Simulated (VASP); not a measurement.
A run of VASP 6.6.1:

The input INCAR:

```
SYSTEM = HgGe2Ru2
PREC = Accurate ; ENCUT = 500
EDIFF = 1E-6 ; ISMEAR = 1
SIGMA = 0.0321 ; LREAL = .False.
LASPH = .True. ; NELM = 120
ALGO = Normal ; ISIF = 2
LWAVE = .False. ; LCHARG = .False.
GGA = PE ; NBANDS = 42
GGA_COMPAT = .False.
```

Contents of KPOINTS:

```
Automatic mesh
0
Gamma
  5 5 5
  0 0 0
```

File POSCAR:

```
HgGe2Ru2
1.0
    0.0000000000      4.2943800000      0.0000000000
    4.2943800000      0.0000000000      0.0000000000
    2.1471900000      2.1471900000     -4.9876320000
Ge Ru Hg
2 2 1
Direct
    0.3750000000      0.3750000000      0.2500000000
    0.6250000000      0.6250000000      0.7500000000
    0.7500000000      0.2500000000      0.5000000000
    0.2500000000      0.7500000000      0.5000000000
    0.0000000000      0.0000000000      0.0000000000
```

Potentials or basis: VASP PAW PBE potentials, release 64 (Ge_d, Ru_pv, Hg).

The run is started by

```console
$ cat potpaw_PBE.64/Ge_d/POTCAR potpaw_PBE.64/Ru_pv/POTCAR potpaw_PBE.64/Hg/POTCAR > POTCAR
$ mpirun -np 1 vasp_std > vasp.out
```

Hardware: 1 thread of AMD EPYC 7R13 Processor (Zen 3) (shared host).

Q: Estimate the wall time of this run.

A: Run time: 50 s on 1 thread of AMD EPYC 7R13 Processor (Zen 3), on a shared host, peak memory 0.21 GiB. Counts: scf iterations 13, k points 18.
